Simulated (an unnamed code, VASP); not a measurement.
# GaSb: VASP beside the unnamed code

File INCAR:

```
SYSTEM = GaSb
ALGO     = Normal         ! electronic algorithm
DIPOL    = 0.5 0.5 0.500
EDIFF    = 1E-6           ! SCF threshold, eV
ENCUT    = 400            ! plane-wave cutoff, eV
GGA      = PE             ! functional
GGA_COMPAT= .FALSE.      
IDIPOL   = 3            
ISIF     = 2              ! what is computed and relaxed
ISMEAR   = 0              ! smearing method
IVDW     = 12             ! dispersion correction
LASPH    = .TRUE.         ! aspherical terms in the spheres
LCHARG   = .TRUE.         ! write CHGCAR
LDIPOL   = .TRUE.       
LELF     = .TRUE.         ! ELF
LREAL    = .FALSE.        ! projectors in reciprocal space
LVACPOTAV= .TRUE.       
LVHAR    = .TRUE.       
LWAVE    = .FALSE.        ! write WAVECAR
NBANDS   = 16             ! bands
NELM     = 120            ! most SCF steps
NELMDL   = -8           
PREC     = Accurate       ! precision mode
SIGMA    = 0.01           ! smearing width, eV
```

File KPOINTS:

```
k-points
0
G
  9 9 1
  0 0 0
```

The input POSCAR:

```
GaSb
1.0
    4.2740000000      0.0000000000      0.0000000000
   -2.1370000000      3.7013925758      0.0000000000
    0.0000000000      0.0000000000     28.0000000000
Ga Sb
1 1
Direct
    0.3333333333      0.6666666667      0.5107857143
    0.6666666667      0.3333333333      0.4892142857
```

Input for the unnamed code:

```yaml
crystal:
  lattice:
    - [4.274, 0.0, 0.0]
    - [-2.137, 3.7013925758, 0.0]
    - [0.0, 0.0, 28.0]
  atoms:
    - { symbol: Ga, position: [0.3333333333, 0.6666666667, 0.5107857143] }
    - { symbol: Sb, position: [0.6666666667, 0.3333333333, 0.4892142857] }
  periodic: [true, true, false]
basis:
  ecutwfc: 420
kpoints:
  mp_grid: { grid: [9, 9, 1] }
hamiltonian:
  xc: pbe
  dispersion: d3bj
scf:
  occupations: { method: gaussian, width: 0.01 }
output:
  forces: true
  stress: true
  eigenvalues: true
```

Alike in both runs: task single point; functional PBE; dispersion D3(BJ); k mesh 9 × 9 × 1; occupations gaussian, width 0.01 eV; no spin polarisation.

|  | VASP | unnamed code |
| --- | --- | --- |
| version | VASP 6.6.1 | unnamed code |
| potentials or method | VASP PAW PBE potentials, release 64 (Ga_d, Sb), cutoff 400 eV | scalar-relativistic, plane waves, PAW |
| valence electrons in the cell | 18 | 28 |

The unnamed code gave:

| Property | Result |
| --- | --- |
| gap on the k mesh at the Fermi level (eV) | 1.04 |
| least direct gap on the mesh (eV) | 1.13 |
| rms of the force components (eV/Å) | 0.204 |

Q: Which values does VASP return?

A: gap on the k mesh at the Fermi level (eV): 1.01; least direct gap on the mesh (eV): 1.11; rms of the force components (eV/Å): 0.210.

Atom by atom the forces differ by 0.006 eV/Å (rms over components). VASP's potentials hold 18 valence electrons a cell and the unnamed code's 28, so a difference there can come from the potentials and not from the codes.

Spin-orbit coupling is off throughout.

How long it took:

- unnamed code: 12 s of wall time on 1 thread of an Arm Neoverse V1, started by `dft run input.yaml --threads 1 --pin off --max-ram 3072MiB --backend cpu --events-out ev --progress --plain --runs-dir out`.

Each run was timed once on a host shared with other jobs, which can slow it. A time includes anything else that the run computed. The unnamed code was a development build.
